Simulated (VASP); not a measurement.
A run of VASP 6.6.1 is set up as follows.

File INCAR:

```
SYSTEM = LiCl
PREC     = Accurate       ! precision mode
ENCUT    = 600            ! plane-wave cutoff, eV
EDIFF    = 1E-8           ! SCF threshold, eV
ISMEAR   = 0              ! smearing method
SIGMA    = 0.01           ! smearing width, eV
LREAL    = .FALSE.        ! projectors in reciprocal space
LASPH    = .TRUE.         ! aspherical terms in the spheres
NELM     = 60             ! most SCF steps
ALGO     = Normal         ! electronic algorithm
ISIF     = 3              ! what is computed and relaxed
LWAVE    = .FALSE.        ! write WAVECAR
LCHARG   = .FALSE.        ! write CHGCAR
GGA      = PS             ! functional
IBRION   = 6              ! ionic algorithm
NFREE    = 2            
POTIM    = 0.015          ! step
NSW      = 1              ! ionic steps
```

KPOINTS

```
regular mesh
0
G
  8 8 8
  0 0 0
```

POSCAR

```
LiCl
1.0
    0.0000000000      2.5092495239      2.5092495239
    2.5092495239      0.0000000000      2.5092495239
    2.5092495239      2.5092495239      0.0000000000
Li Cl
1 1
Direct
    0.0000000000      0.0000000000      0.0000000000
    0.5000000000      0.5000000000      0.5000000000
```

Potentials or basis: VASP PAW PBE potentials, release 64 (Li_sv, Cl).

The run is started by

```bash
$ cat potpaw_PBE.64/Li_sv/POTCAR potpaw_PBE.64/Cl/POTCAR > POTCAR
$ mpirun -np 1 vasp_std > vasp.out
```

(1) What does it give for the elastic constants C11, C12, C44?

(2) Predict the Voigt bulk modulus.

(3) Estimate the highest phonon frequency at Γ, LO-TO splitting left out.

## Answers

(1) 73, 22, 27 GPa.

(2) 39 GPa.

(3) 224 cm⁻¹.

Note on the elastic constants: the cell is under a pressure of 0.95 GPa, the mean of the first three numbers on OUTCAR's first "in kB" line. VASP's IBRION = 6 tables leave the pressure out of the nine constants of the upper-left block (C11, C12, …, C33). This is a convention, and it matters only for a stressed cell: the moduli and the test of stability need the slopes of stress against strain, which include it. So 0.95 GPa was added to those nine, and the others, such as C44, are unchanged. That makes C11 73 GPa in place of 72, and the Voigt bulk modulus 39 GPa in place of 38.

Caveat: the cutoff is under 1.25 times the usual one of these potentials, so pressure, stress and relaxed cells hold a basis-set (Pulay) error; the PAW data sets were made with another functional, which shifts forces and pressure a little.

The PBEsol elastic-constant run behind this (2 atoms in its input) took 7 min (wall time) on one MPI rank of Intel Xeon Platinum 8259CL (Skylake/Cascade Lake). The host was shared, so the time is rough.
